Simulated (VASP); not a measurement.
Runs of VASP 6.6.1 on ZnNi. The structure is that of space group P4/mmm (No. 123), or close to it. The cells are those of the table. 

| task | cell | k mesh | cutoff (eV) | gap on the mesh (eV) | pressure (GPa) |
| --- | --- | --- | --- | --- | --- |
| single point | a = 2.730, b = 2.730, c = 3.093 Å, 2 atoms | 20 × 20 × 16 | 520 | none | 1.4 |
| relaxation of shape and atoms at fixed volume | relaxed from a = 2.666, b = 2.666, c = 3.157 Å, 2 atoms | 16 × 16 × 14 | 600 | none | 6.4 |
| single point | a = 2.699, b = 2.699, c = 3.157 Å, 2 atoms | 20 × 20 × 16 | 520 | none | (a) |
| single point | a = 2.717, b = 2.717, c = 3.125 Å, 2 atoms | 20 × 20 × 16 | 520 | none | 1.2 |

Alike in all rows: level r2SCAN; potentials or basis VASP PAW PBE potentials, release 64 (Zn, Ni); no spin polarisation; smearing gaussian 0.1 eV.

Question: Estimate the missing entries.

Answer: (a) 1.7.

Caveats: the PAW data sets were made with another functional, which shifts forces and pressure a little.

A gap of «none» marks levels without a gap at the run's occupations.

Wall-clock times with 2 atoms in the input: r2SCAN single point (3 runs), 4.9 to 6.4 min each on one MPI rank of Intel Xeon 8481C; r2SCAN cell relaxation, 8.3 min on one MPI rank of virtual AMD Turin. Launch command: `mpirun -np 1 vasp_std > vasp.out`. Each time covers all that its run computed. The hosts were shared, so the times are rough.
